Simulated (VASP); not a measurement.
# CdS (F-43m) in VASP: a series of runs

Runs on CdS. Level: r2SCAN+rVV10. Tasks: single point, relaxation of cell and atoms.

Everything below comes from runs of VASP 6.6.1. Logs are shortened: lines on timing, memory, paths and dates and some standing lists are left out, and cuts for length are marked.

## 1. The cell of the first run

Symmetry: F-43m, No. 216, cubic system. Conventional cell: a = 5.852 Å, b = 5.852 Å, c = 5.852 Å, α = 90.00°, β = 90.00°, γ = 90.00°. Cd (site symmetry -43m) has 4 S at 2.53 Å within 3.3 Å. Within 3.3 Å of S (site symmetry -43m) lie 4 Cd at 2.53 Å.

## 2. Single point, r2SCAN+rVV10

POSCAR

```
CdS
1.0
    0.0000000000      2.9259888470      2.9259888470
    2.9259888470      0.0000000000      2.9259888470
    2.9259888470      2.9259888470      0.0000000000
Cd S
1 1
Direct
    0.0000000000      0.0000000000      0.0000000000
    0.2500000000      0.2500000000      0.2500000000
```

INCAR.step1

```
SYSTEM = CdS
  PREC = Accurate
  ENCUT = 550
  ISMEAR = 0
  SIGMA = 0.02
  LREAL = .FALSE.
  LASPH = .TRUE.
  NELM = 120
  NBANDS = 16
  GGA = PE
  ALGO = Normal
  EDIFF = 1E-5
  LWAVE = .TRUE.
  LCHARG = .FALSE.
  GGA_COMPAT = .FALSE.
```

INCAR.step2

```
SYSTEM = CdS
  PREC = Accurate
  ENCUT = 550
  EDIFF = 1E-6
  ISMEAR = 0
  SIGMA = 0.02
  LREAL = .FALSE.
  LASPH = .TRUE.
  NELM = 120
  ALGO = Normal
  ISIF = 2
  LWAVE = .FALSE.
  LCHARG = .TRUE.
  METAGGA = R2SCAN
  LMIXTAU = .TRUE.
  LUSE_VDW = .TRUE.
  IVDW_NL = 2
  BPARAM = 11.95
  CPARAM = 0.0093
  LELF = .TRUE.
  LVHAR = .TRUE.
  NBANDS = 16
  ISTART = 1
  GGA_COMPAT = .FALSE.
```

KPOINTS

```
regular mesh
0
G
  8 8 8
  0 0 0
```

Potentials or basis: VASP PAW PBE potentials, release 64 (Cd, S).

Started as:

```bash
> cat potpaw_PBE.64/Cd/POTCAR potpaw_PBE.64/S/POTCAR > POTCAR
> cp INCAR.step1 INCAR
> mpirun -np 1 vasp_std > vasp.out
> cp INCAR.step2 INCAR
> mpirun -np 1 vasp_std > vasp.out
```

OUTCAR:

```text
SYSTEM = CdS
   PREC = Accurate
   ENCUT = 550
   EDIFF = 1E-6
   ISMEAR = 0
   LREAL = .FALSE.
   LASPH = .TRUE.
   NELM = 120
   ISIF = 2
   METAGGA = R2SCAN
   IVDW_NL = 2
   BPARAM = 11.95
   ISTART = 1

 ion  position               nearest neighbor table
   1  0.000  0.000  0.000-   2 2.53   2 2.53   2 2.53   2 2.53
   2  0.250  0.250  0.250-   1 2.53   1 2.53   1 2.53   1 2.53

  LATTYP: Found a face centered cubic cell.
 ALAT       =     5.8519776940

  Lattice vectors:

 A1 = (   0.0000000000,   2.9259888470,   2.9259888470)
 A2 = (   2.9259888470,   0.0000000000,   2.9259888470)
 A3 = (   2.9259888470,   2.9259888470,   0.0000000000)

Analysis of symmetry for initial positions (statically):
=====================================================================
 Subroutine PRICEL returns:
 Original cell was already a primitive cell.

 Routine SETGRP: Setting up the symmetry group for a
 face centered cubic supercell.

 Subroutine GETGRP returns: Found 24 space group operations
 (whereof 24 operations were pure point group operations)
 out of a pool of 48 trial point group operations.

The static configuration has the point symmetry T_d .

Analysis of symmetry for dynamics (positions and initial velocities):
=====================================================================
 Subroutine PRICEL returns:
 Original cell was already a primitive cell.

 Routine SETGRP: Setting up the symmetry group for a
 face centered cubic supercell.

 Subroutine GETGRP returns: Found 24 space group operations
 (whereof 24 operations were pure point group operations)
 out of a pool of 48 trial point group operations.

The dynamic configuration has the point symmetry T_d .

 Subroutine INISYM returns: Found 24 space group operations
 (whereof 24 operations are pure point group operations),
 and found     1 'primitive' translations

----------------------------------------------------------------------------------------

                                     Primitive cell

  volume of cell :      50.1012

  direct lattice vectors                    reciprocal lattice vectors
     0.000000000  2.925988847  2.925988847    -0.170882401  0.170882401  0.170882401
     2.925988847  0.000000000  2.925988847     0.170882401 -0.170882401  0.170882401
     2.925988847  2.925988847  0.000000000     0.170882401  0.170882401 -0.170882401

  length of vectors
[... 82 lines left out ...]
   EDIFF  = 0.1E-05   stopping-criterion for ELM
   LREAL  =      F    real-space projection
   EDIFFG = 0.1E-04   stopping-criterion for IOM
   NSW    =      0    number of steps for IOM
   IBRION =     -1    ionic relax: 0-MD 1-quasi-New 2-CG
   NFREE  =      0    steps in history (QN), initial steepest desc. (CG)
   ISIF   =      2    stress and relaxation
   ISYM   =      2    0-nonsym 1-usesym 2-fastsym
   POTIM  = 0.5000    time-step for ionic-motion
   TEBEG  =    0.0;   TEEND  =   0.0 temperature during run
   PSTRESS=    0.0 pullay stress
   NELECT =      18.0000    total number of electrons
   NUPDOWN=      -1.0000    fix difference up-down
   EMIN   =  10.00;   EMAX   =-10.00  energy-range for DOS
   EFERMI =   0.00;   METHOD = LEGACY
   ISMEAR =     0;   SIGMA  =   0.02  broadening in eV -4-tet -1-fermi 0-gaus
   EFERMI_NEDOS =   21; number of points for ismear=-14 and -15
   IALGO  =     38    algorithm
   IMIX   =      4    mixing-type and parameters
     AMIX     =   0.40;   BMIX     =  1.00
     AMIX_MAG =   1.60;   BMIX_MAG =  1.00
  volume/ion in A,a.u.               =      25.05       169.05
  Fermi-wavevector in a.u.,A,eV,Ry     =   1.163812  2.199287 18.428539  1.354459
  Thomas-Fermi vector in A             =   2.300358
   LORBIT       =      0    0 simple, 1 ext, 2 COOP (PROOUT), +10 PAW based schemes
   METAGGA = R2SCAN    functional components
   LHFCALC =     F    Hartree Fock is set to
   AEXX    =    0.0000 exact exchange contribution
   IVDW_NL    =     2    kernel type
   BPARAM     =11.9500
   IVDW    =     0    specifies the selected vdW correction
   LEPSILON=     F    determine dielectric tensor
   LRPA    =     F    only Hartree local field effects (RPA)
 non-spin polarized calculation
 Gauss-broadening in eV      SIGMA  =   0.02
  energy-cutoff  :      550.00
  volume of cell :       50.10
 maximum number of plane-waves:      1480
   NGX = 15   NGY = 15   NGZ = 15

 number of electron      18.0000005 magnetization

 Free energy of the ion-electron system (eV)
  ---------------------------------------------------
  ext. energy  EPLUGINS =         0.00000000
  ---------------------------------------------------
  free energy    TOTEN  =       -29.11817918 eV

  energy without entropy =      -29.11817918  energy(sigma->0) =      -29.11817918

 E-fermi :   1.1063     XC(G=0):  -9.7616

 val. band max:        0.9537378304   @ k =   0.0000   0.0000   0.0000
 cond. band min:       2.4654142597   @ k =   0.0000   0.0000   0.0000
 fundamental gap:      1.5116764293
 Fermi energy:         1.1062979832

 k-point     1 :       0.0000    0.0000    0.0000
  band No.  band energies     occupation
      1     -11.8698      2.00000
      2      -6.9664      2.00000
      3      -6.9664      2.00000
      4      -6.9664      2.00000
      5      -6.4641      2.00000
      6      -6.4641      2.00000
[... 433 lines left out ...]
      3      -6.7571      2.00000
      4      -6.4902      2.00000
      5      -6.4375      2.00000
      6      -5.9755      2.00000
[... 8 lines left out ...]
     15      13.7463      0.00000
     16      14.7363      0.00000

 [... further k-points ...]

------------------------ aborting loop because EDIFF is reached ----------------------------------------

  FORCE on cell =-STRESS in cart. coord.  units (eV):
  Direction    XX          YY          ZZ          XY          YZ          ZX
  --------------------------------------------------------------------------------------
  -------------------------------------------------------------------------------------
  Total        0.1037612      0.1037612      0.1037612      0.0000000      0.0000000     -0.0000000
  in kB        3.3181605      3.3181605      3.3181605      0.0000000      0.0000000     -0.0000000
  external PRESSURE =       3.3181605 kB  Pullay stress =       0.0000000 kB

 VOLUME and BASIS-vectors are now :
 -----------------------------------------------------------------------------
  energy-cutoff  :      550.00
  volume of cell :       50.10
      direct lattice vectors                 reciprocal lattice vectors
     0.000000000  2.925988847  2.925988847    -0.170882401  0.170882401  0.170882401
     2.925988847  0.000000000  2.925988847     0.170882401 -0.170882401  0.170882401
     2.925988847  2.925988847  0.000000000     0.170882401  0.170882401 -0.170882401

 POSITION                                       TOTAL-FORCE (eV/Angst)
 -----------------------------------------------------------------------------------
      0.00000      0.00000      0.00000        -0.000000     -0.000000     -0.000000
      1.46299      1.46299      1.46299         0.000000      0.000000      0.000000
 -----------------------------------------------------------------------------------
    total drift:                                0.000000      0.000000      0.000000

  FREE ENERGIE OF THE ION-ELECTRON SYSTEM (eV)
  ---------------------------------------------------
  free  energy   TOTEN  =       -29.1181791799 eV

  energy  without entropy=      -29.1181791799  energy(sigma->0) =      -29.11817918
```

OUTCAR.step1:

```text
SYSTEM = CdS
   PREC = Accurate
   ENCUT = 550
   ISMEAR = 0
   LREAL = .FALSE.
   LASPH = .TRUE.
[... 677 lines left out ...]
      0.00000      0.00000      0.00000        -0.000000     -0.000000     -0.000000
      1.46299      1.46299      1.46299         0.000000      0.000000      0.000000
 -----------------------------------------------------------------------------------
    total drift:                                0.000000      0.000000      0.000000

  FREE ENERGIE OF THE ION-ELECTRON SYSTEM (eV)
  ---------------------------------------------------
  free  energy   TOTEN  =        -6.1299697539 eV

  energy  without entropy=       -6.1299697539  energy(sigma->0) =       -6.12996975
```

It took 1.8 min on 1 thread of Intel Xeon 8481C, shared host; peak memory 0.33 GiB.

What came out:

* Free energy: -29.1182 eV
* Pressure: 0.3 GPa
* Band gap on the k mesh: 1.51 eV

Levels at points of the mesh, in eV from the valence-band top:
```csv
k point,band 5,band 6,band 7,band 8,band 9,band 10,band 11,band 12,band 13,band 14
"(0.00, 0.00, 0.00)",-7.42,-7.42,0.00,0.00,0.00,1.51,7.05,7.05,7.05,11.80
"(0.50, 0.00, 0.00)",-7.38,-7.04,-4.43,-0.76,-0.76,3.42,7.44,7.44,7.78,11.44
"(0.50, 0.50, 0.00)",-7.33,-6.98,-3.95,-1.90,-1.90,3.78,4.71,9.67,11.45,11.45
```

Caveat: the PAW data sets were made with another functional, which shifts forces and pressure a little.

## 3. Relaxation of cell and atoms, r2SCAN+rVV10

This run uses another cell than the first one, of 24.90 Å³/atom.

POSCAR

```
CdS
1.0
    0.0000000000      2.9200000000      2.9200000000
    2.9200000000      0.0000000000      2.9200000000
    2.9200000000      2.9200000000      0.0000000000
Cd S
1 1
Direct
    0.0000000000      0.0000000000      0.0000000000
    0.2500000000      0.2500000000      0.2500000000
```

INCAR.step1

```
PREC = Accurate
ENCUT = 550
ISMEAR = 0
SIGMA = 0.02
LREAL = False
LASPH = True
NELM = 120
GGA = PE
ALGO = Normal
EDIFF = 1E-5
LWAVE = True
LCHARG = False
GGA_COMPAT = False
IBRION = 2
ISIF = 3
EDIFFG = -0.005
NELMIN = 4
NSW = 100
```

INCAR.step2

```
PREC = Accurate
ENCUT = 550
EDIFF = 1E-7
ISMEAR = 0
SIGMA = 0.02
LREAL = False
LASPH = True
NELM = 120
ALGO = Normal
ISIF = 3
LWAVE = False
LCHARG = False
METAGGA = R2SCAN
LMIXTAU = True
LUSE_VDW = True
IVDW_NL = 2
BPARAM = 11.95
CPARAM = 0.0093
IBRION = 2
NSW = 100
EDIFFG = -0.002
ISTART = 1
GGA_COMPAT = False
NELMIN = 4
```

KPOINTS

```
Automatic mesh
0
Gamma
  8 8 8
```

Potentials or basis: VASP PAW PBE potentials, release 64 (Cd, S).

Started as:

```bash
> cat potpaw_PBE.64/Cd/POTCAR potpaw_PBE.64/S/POTCAR > POTCAR
> cp INCAR.step1 INCAR
> mpirun -np 1 vasp_std > vasp.out
> cp INCAR.step2 INCAR
> mpirun -np 1 vasp_std > vasp.out
```

Run time: 13 min. Hardware: 1 thread of Intel Xeon 8481C, shared host; peak memory 0.33 GiB.

It converged, with:

* Free energy: -29.1184 eV
* Relaxed volume: 25.18 Å³/atom
* Relaxed cell: a = 4.145 Å, b = 4.145 Å, c = 4.145 Å, α = 60.00°, β = 60.00°, γ = 60.00°
* Space group after relaxing (to 0.1 Å): F-43m (No. 216)
* Energy gained by relaxing: 0.6 meV/atom
* Ionic steps: 3
* Pressure after relaxing: 0.0 GPa
* Band gap on the k mesh: 1.50 eV

The path:
```tsv
step	energy change (eV)	largest force (eV/Å)	pressure (GPa)	volume (Å³)
1	0.0000	0.0000	0.74	49.79
2	-0.0010	0.0000	-0.31	50.62
3	-0.0013	0.0000	0.00	50.36
```

Final structure:
```xyz
2
Lattice="0.0000 2.9311 2.9311 2.9311 0.0000 2.9311 2.9311 2.9311 0.0000" Properties=species:S:1:pos:R:3 pbc="T T T"
Cd    0.0000    0.0000    0.0000
S     1.4655    1.4655    1.4655
```

Levels at points of the mesh, in eV from the valence-band top:
| k point | band 5 | band 6 | band 7 | band 8 | band 9 | band 10 | band 11 | band 12 | band 13 |
| --- | --- | --- | --- | --- | --- | --- | --- | --- | --- |
| (0.00, 0.00, 0.00) | -7.41 | -7.41 | 0.00 | 0.00 | 0.00 | 1.50 | 7.05 | 7.05 | 7.05 |
| (0.50, 0.00, 0.00) | -7.37 | -7.04 | -4.40 | -0.75 | -0.75 | 3.41 | 7.44 | 7.44 | 7.76 |
| (0.50, 0.50, 0.00) | -7.32 | -6.97 | -3.92 | -1.88 | -1.88 | 3.78 | 4.71 | 9.64 | 11.42 |

Caveat: the PAW data sets were made with another functional, which shifts forces and pressure a little.
